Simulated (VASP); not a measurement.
# Ba (I4/mmm) in VASP: notebook

Runs on Ba. Level: PBEsol. Tasks: single point.

Everything below comes from runs of VASP 6.6.1. Logs are shortened: lines on timing, memory, paths and dates and some standing lists are left out, and cuts for length are marked.

## Step 1: The cell of the first run

The structure is tetragonal, space group I4/mmm (No. 139). The conventional cell has a = 4.850 Å, b = 4.850 Å, c = 5.150 Å, α = 90.00°, β = 90.00°, γ = 90.00°. Within 5.6 Å of Ba (site symmetry 4/mmm) lie 14 Ba at 4.29 to 5.15 Å.

## Step 2: Single point, PBEsol (strain -0.030 along x and y, +0.030 along z)

Contents of INCAR:

```
  ALGO = Normal
  EDIFF = 1E-6
  ENCUT = 500
  GGA = PS
  GGA_COMPAT = False
  ISIF = 2
  ISMEAR = 0
  LASPH = True
  LCHARG = False
  LREAL = False
  LWAVE = False
  NBANDS = 11
  NELM = 120
  PREC = Accurate
  SIGMA = 0.15
```

Contents of KPOINTS:

```
k-points
0
Gamma
  14 14 14
```

Contents of POSCAR:

```
Ba
1.0
   -2.4250000000      2.4250000000      2.5750000000
    2.4250000000     -2.4250000000      2.5750000000
    2.4250000000      2.4250000000     -2.5750000000
Ba
1
Direct
    0.0000000000      0.0000000000      0.0000000000
```

Potentials or basis: VASP PAW PBE potentials, release 64 (Ba_sv).

Started as:

```
$ cat potpaw_PBE.64/Ba_sv/POTCAR > POTCAR
$ mpirun -np 1 vasp_std > vasp.out
```

OUTCAR:

```text
EDIFF = 1E-6
   ENCUT = 500
   GGA = PS
   ISIF = 2
   ISMEAR = 0
   LASPH = True
   LREAL = False
   NELM = 120
   PREC = Accurate

 ion  position               nearest neighbor table
   1  0.000  0.000  0.000-

  LATTYP: Found a body centered tetragonal cell.
 ALAT       =     4.8500000000
 C/A-ratio  =     1.0618556701

  Lattice vectors:

 A1 = (  -2.4250000000,   2.4250000000,   2.5750000000)
 A2 = (   2.4250000000,  -2.4250000000,   2.5750000000)
 A3 = (   2.4250000000,   2.4250000000,  -2.5750000000)

Analysis of symmetry for initial positions (statically):
=====================================================================
 Subroutine PRICEL returns:
 Original cell was already a primitive cell.

 Routine SETGRP: Setting up the symmetry group for a
 body centered tetragonal supercell.

 Subroutine GETGRP returns: Found 16 space group operations
 (whereof 16 operations were pure point group operations)
 out of a pool of 16 trial point group operations.

The static configuration has the point symmetry D_4h.

Analysis of symmetry for dynamics (positions and initial velocities):
=====================================================================
 Subroutine PRICEL returns:
 Original cell was already a primitive cell.

 Routine SETGRP: Setting up the symmetry group for a
 body centered tetragonal supercell.

 Subroutine GETGRP returns: Found 16 space group operations
 (whereof 16 operations were pure point group operations)
 out of a pool of 16 trial point group operations.

The dynamic configuration has the point symmetry D_4h.

 Subroutine INISYM returns: Found 16 space group operations
 (whereof 16 operations are pure point group operations),
 and found     1 'primitive' translations

----------------------------------------------------------------------------------------

                                     Primitive cell

  volume of cell :      60.5704

  direct lattice vectors                    reciprocal lattice vectors
    -2.425000000  2.425000000  2.575000000     0.000000000  0.206185567  0.194174757
     2.425000000 -2.425000000  2.575000000     0.206185567  0.000000000  0.194174757
     2.425000000  2.425000000 -2.575000000     0.206185567  0.206185567  0.000000000

  length of vectors
     4.288574938  4.288574938  4.288574938     0.283224865  0.283224865  0.291590425

  position of ions in fractional coordinates (direct lattice)
     0.000000000  0.000000000  0.000000000

  ion indices of the primitive-cell ions
   primitive index   ion index
                 1           1

----------------------------------------------------------------------------------------

 KPOINTS: k-points

Automatic generation of k-mesh.
 Grid dimensions read from file:
 generate k-points for:   14   14   14

 Generating k-lattice:

  Cartesian coordinates                     Fractional coordinates (reciprocal lattice)
     0.000000000  0.014727541  0.013869626     0.071428571  0.000000000  0.000000000
     0.014727541  0.000000000  0.013869626     0.000000000  0.071428571  0.000000000
     0.014727541  0.014727541  0.000000000     0.000000000  0.000000000  0.071428571

  Length of vectors
     0.020230348  0.020230348  0.020827888

  Shift w.r.t. Gamma in fractional coordinates (k-lattice)
     0.000000000  0.000000000  0.000000000

 Subroutine IBZKPT returns following result:
 ===========================================

 Found    244 irreducible k-points:

 Following reciprocal coordinates:
            Coordinates               Weight
  0.000000  0.000000  0.000000      1.000000
  0.071429  0.000000  0.000000      8.000000
  0.142857  0.000000  0.000000      8.000000
  0.214286  0.000000 -0.000000      8.000000
  0.285714  0.000000  0.000000      8.000000
  0.357143  0.000000  0.000000      8.000000
[... 16 lines left out ...]
  0.214286  0.142857  0.000000     16.000000
  0.285714  0.142857  0.000000     16.000000
 [... further k-points ...]
   k-points           NKPTS =    244   k-points in BZ     NKDIM =    244   number of bands    NBANDS=     11
   number of dos      NEDOS =    301   number of ions     NIONS =      1
   total plane-waves  NPLWV =  32768
   dimension x,y,z NGX =    32 NGY =   32 NGZ =   32
   dimension x,y,z NGXF=    64 NGYF=   64 NGZF=   64
   ions per type =               1
   NGX,Y,Z   is equivalent  to a cutoff of  12.40, 12.40, 12.40 a.u.
   NGXF,Y,Z  is equivalent  to a cutoff of  24.81, 24.81, 24.81 a.u.
 SYSTEM =  unknown system
   PREC   = accura    normal or accurate (medium, high low for compatibility)
   ISTART =      0    job   : 0-new  1-cont  2-samecut
   ICHARG =      2    charge: 1-file 2-atom 10-const
   ISPIN  =      1    spin polarized calculation?
   LNONCOLLINEAR =      F non collinear calculations
   LSORBIT =      F    spin-orbit coupling
   LASPH  =      T    aspherical Exc in radial PAW
   ENCUT  =  500.0 eV  36.75 Ry    6.06 a.u.   7.82  7.82  7.82*2*pi/ulx,y,z
   NELM   =    120;   NELMIN=  2; NELMDL= -5     # of ELM steps
   EDIFF  = 0.1E-05   stopping-criterion for ELM
   LREAL  =      F    real-space projection
   EDIFFG = 0.1E-04   stopping-criterion for IOM
   NSW    =      0    number of steps for IOM
   IBRION =     -1    ionic relax: 0-MD 1-quasi-New 2-CG
   NFREE  =      0    steps in history (QN), initial steepest desc. (CG)
   ISIF   =      2    stress and relaxation
   ISYM   =      2    0-nonsym 1-usesym 2-fastsym
   POTIM  = 0.5000    time-step for ionic-motion
   TEBEG  =    0.0;   TEEND  =   0.0 temperature during run
   PSTRESS=    0.0 pullay stress
   NELECT =      10.0000    total number of electrons
   NUPDOWN=      -1.0000    fix difference up-down
   EMIN   =  10.00;   EMAX   =-10.00  energy-range for DOS
   EFERMI =   0.00;   METHOD = LEGACY
   ISMEAR =     0;   SIGMA  =   0.15  broadening in eV -4-tet -1-fermi 0-gaus
   EFERMI_NEDOS =   21; number of points for ismear=-14 and -15
   IALGO  =     38    algorithm
   IMIX   =      4    mixing-type and parameters
     AMIX     =   0.40;   BMIX     =  1.00
     AMIX_MAG =   1.60;   BMIX_MAG =  1.00
  volume/ion in A,a.u.               =      60.57       408.75
  Fermi-wavevector in a.u.,A,eV,Ry     =   0.898093  1.697149 10.974063  0.806571
  Thomas-Fermi vector in A             =   2.020759
   LORBIT       =      0    0 simple, 1 ext, 2 COOP (PROOUT), +10 PAW based schemes
   GGA     = PS    functional components
   LHFCALC =     F    Hartree Fock is set to
   AEXX    =    0.0000 exact exchange contribution
   IVDW    =     0    specifies the selected vdW correction
   LEPSILON=     F    determine dielectric tensor
   LRPA    =     F    only Hartree local field effects (RPA)
 non-spin polarized calculation
 Gauss-broadening in eV      SIGMA  =   0.15
  energy-cutoff  :      500.00
  volume of cell :       60.57
 maximum number of plane-waves:      1566
   NGX = 15   NGY = 15   NGZ = 15

 number of electron      10.0000000 magnetization

 Free energy of the ion-electron system (eV)
  ---------------------------------------------------
  ext. energy  EPLUGINS =         0.00000000
  ---------------------------------------------------
  free energy    TOTEN  =        -2.15195566 eV

  energy without entropy =       -2.13834505  energy(sigma->0) =       -2.14515036

 E-fermi :   1.6629     XC(G=0):  -7.6352

 val. band max:        1.6520448836   @ k =  -0.3571   0.5000   0.2143
 cond. band min:       1.6783189738   @ k =   0.3571   0.2857   0.0000
 fundamental gap:      0.0262740902
 Fermi energy:         1.6629348062

 k-point     1 :       0.0000    0.0000    0.0000
  band No.  band energies     occupation
      1     -27.1255      2.00000
      2     -12.0335      2.00000
      3     -12.0321      2.00000
      4     -12.0321      2.00000
      5      -1.1223      2.00000
      6       3.4158      0.00000
      7       3.4158      0.00000
      8       3.7799      0.00000
      9       4.7318      0.00000
     10       5.2618      0.00000
     11       8.4228      0.00000

 k-point     2 :       0.0714    0.0000    0.0000
  band No.  band energies     occupation
      1     -27.1230      2.00000
      2     -12.0613      2.00000
      3     -12.0402      2.00000
      4     -12.0328      2.00000
      5      -1.0231      2.00000
      6       3.3809      0.00000
      7       3.4169      0.00000
      8       3.7999      0.00000
      9       4.6341      0.00000
     10       5.2048      0.00000
     11       8.6415      0.00000

 k-point     3 :       0.1429    0.0000    0.0000
  band No.  band energies     occupation
      1     -27.1160      2.00000
      2     -12.1398      2.00000
      3     -12.0627      2.00000
      4     -12.0328      2.00000
      5      -0.7409      2.00000
      6       3.2252      0.00000
      7       3.2925      0.00000
      8       4.0196      0.00000
      9       4.4980      0.00000
     10       5.1235      0.00000
     11       9.0075      0.00000

 k-point     4 :       0.2143    0.0000   -0.0000
  band No.  band energies     occupation
      1     -27.1057      2.00000
      2     -12.2498      2.00000
      3     -12.0948      2.00000
      4     -12.0328      2.00000
      5      -0.3241      2.00000
      6       2.9446      0.00000
      7       3.0623      0.00000
      8       4.4799      0.00000
      9       4.5256      0.00000
     10       5.0966      0.00000
     11       9.0866      0.00000
[... 239 lines left out ...]
 k-point    22 :       0.1429    0.1429    0.0000
  band No.  band energies     occupation
      1     -27.1007      2.00000
      2     -12.2894      2.00000
      3     -12.1064      2.00000
      4     -12.0505      2.00000
      5      -0.0968      2.00000
      6       2.7500      0.00000
      7       2.9990      0.00000
      8       4.3717      0.00000
      9       4.8280      0.00000
     10       5.2886      0.00000
     11       9.2105      0.00000

 k-point    23 :       0.2143    0.1429    0.0000
  band No.  band energies     occupation
      1     -27.0904      2.00000
      2     -12.3787      2.00000
      3     -12.1488      2.00000
      4     -12.0568      2.00000
      5       0.3653      2.00000
      6       2.5011      0.00000
      7       2.8066      0.00000
      8       4.5200      0.00000
      9       5.2039      0.00000
     10       5.5725      0.00000
     11       8.6549      0.00000

 k-point    24 :       0.2857    0.1429    0.0000
  band No.  band energies     occupation
      1     -27.0810      2.00000
      2     -12.4562      2.00000
      3     -12.1906      2.00000
      4     -12.0609      2.00000
      5       0.7700      2.00000
      6       2.4084      0.00000
      7       2.6517      0.00000
      8       4.7037      0.00000
      9       5.2316      0.00000
     10       6.2777      0.00000
     11       8.2651      0.00000

 [... further k-points ...]

------------------------ aborting loop because EDIFF is reached ----------------------------------------

  FORCE on cell =-STRESS in cart. coord.  units (eV):
  Direction    XX          YY          ZZ          XY          YZ          ZX
  --------------------------------------------------------------------------------------
  -------------------------------------------------------------------------------------
  Total       -0.0752534     -0.0752534     -0.1636492      0.0000000     -0.0000000      0.0000000
  in kB       -1.9905645     -1.9905645     -4.3287623      0.0000000     -0.0000000      0.0000000
  external PRESSURE =      -2.7699638 kB  Pullay stress =       0.0000000 kB

 VOLUME and BASIS-vectors are now :
 -----------------------------------------------------------------------------
  energy-cutoff  :      500.00
  volume of cell :       60.57
      direct lattice vectors                 reciprocal lattice vectors
    -2.425000000  2.425000000  2.575000000     0.000000000  0.206185567  0.194174757
     2.425000000 -2.425000000  2.575000000     0.206185567  0.000000000  0.194174757
     2.425000000  2.425000000 -2.575000000     0.206185567  0.206185567  0.000000000

 POSITION                                       TOTAL-FORCE (eV/Angst)
 -----------------------------------------------------------------------------------
      0.00000      0.00000      0.00000         0.000000      0.000000      0.000000
 -----------------------------------------------------------------------------------
    total drift:                               -0.000000      0.000000      0.000000

  FREE ENERGIE OF THE ION-ELECTRON SYSTEM (eV)
  ---------------------------------------------------
  free  energy   TOTEN  =        -2.1519556646 eV

  energy  without entropy=       -2.1383450475  energy(sigma->0) =       -2.14515036
```

Wall time 77 s (1 thread of Intel Xeon 8481C, shared host); peak memory 0.28 GiB.

Results:

```yaml
Free_energy: -2.1520 eV
Pressure: -0.3 GPa
Band_gap_on_the_k_mesh: zero (bands 5 and 6 overlap by 0.98 eV)
```

Stress tensor (GPa, compression positive):
```
-0.20  0.00  0.00
 0.00 -0.20  0.00
 0.00  0.00 -0.43
```

Levels at points of the mesh, in eV from the Fermi level:
| k point | band 1 | band 2 | band 3 | band 4 | band 5 | band 6 | band 7 | band 8 | band 9 | band 10 |
| --- | --- | --- | --- | --- | --- | --- | --- | --- | --- | --- |
| (0.00, 0.00, 0.00) | -28.79 | -13.70 | -13.70 | -13.70 | -2.79 | 1.75 | 1.75 | 2.12 | 3.07 | 3.60 |
| (0.50, 0.00, 0.00) | -28.74 | -14.23 | -13.85 | -13.70 | -0.94 | 0.81 | 1.33 | 3.05 | 3.95 | 5.40 |
| (0.50, 0.50, 0.00) | -28.73 | -14.22 | -13.88 | -13.72 | -0.91 | 0.43 | 1.52 | 3.66 | 4.12 | 5.51 |
| (0.50, 0.50, 0.50) | -28.70 | -14.10 | -14.04 | -14.04 | -0.64 | -0.54 | 4.10 | 4.76 | 4.76 | 4.85 |

Caveat: the cell differs from its parent crystal (strain -0.030 along x and y, +0.030 along z); the PAW data sets were made with another functional, which shifts forces and pressure a little; spin-orbit coupling is left out, which moves the levels of the heavy elements.

## Step 3: Single point, PBEsol (strain -0.030 along x and y, +0.015 along z)

Contents of INCAR:

```
SYSTEM = Ba
PREC = Accurate
ENCUT = 500
EDIFF = 1E-6
ISMEAR = 0
SIGMA = 0.15
LREAL = .False.
LASPH = .True.
NELM = 120
ALGO = Normal
ISIF = 2
LWAVE = .False.
LCHARG = .True.
GGA = PS
LELF = .True.
LVHAR = .True.
NBANDS = 11
GGA_COMPAT = .False.
```

Contents of KPOINTS:

```
Automatic mesh
0
Gamma
  14 14 14
  0 0 0
```

Contents of POSCAR:

```
Ba
1.0
   -2.4250000000      2.4250000000      2.5375000000
    2.4250000000     -2.4250000000      2.5375000000
    2.4250000000      2.4250000000     -2.5375000000
Ba
1
Direct
    0.0000000000      0.0000000000      0.0000000000
```

Potentials or basis: VASP PAW PBE potentials, release 64 (Ba_sv).

Started as:

```
$ cat potpaw_PBE.64/Ba_sv/POTCAR > POTCAR
$ mpirun -np 1 vasp_std > vasp.out
```

It took 53 s on 1 thread of Intel Xeon (Emerald Rapids), shared host; peak memory 0.29 GiB.

The run converged. Its results:

- Free energy: -2.1540 eV
- Pressure: -0.2 GPa
- Band gap on the k mesh: zero (bands 5 and 6 overlap by 1.05 eV)

Stress tensor (GPa, compression positive):
```
-0.09  0.00  0.00
 0.00 -0.09  0.00
 0.00  0.00 -0.29
```

Levels at points of the mesh, in eV from the Fermi level:
```
           k point  band 1  band 2  band 3  band 4  band 5  band 6  band 7  band 8  band 9  band 10
(0.00, 0.00, 0.00)  -28.76  -13.66  -13.66  -13.66   -2.79    1.79    1.79    2.07    3.17     3.59
(0.50, 0.00, 0.00)  -28.71  -14.21  -13.83  -13.66   -0.94    0.77    1.39    3.17    3.98     5.50
(0.50, 0.50, 0.00)  -28.71  -14.21  -13.85  -13.68   -0.92    0.48    1.54    3.63    4.13     5.59
(0.50, 0.50, 0.50)  -28.67  -14.07  -14.02  -14.02   -0.65   -0.57    4.28    4.78    4.78     4.94
```

Caveat: the cell differs from its parent crystal (strain -0.030 along x and y, +0.015 along z); the PAW data sets were made with another functional, which shifts forces and pressure a little; spin-orbit coupling is left out, which moves the levels of the heavy elements.

The gap in the log of VASP goes by the Fermi energy; the results here count the filled bands.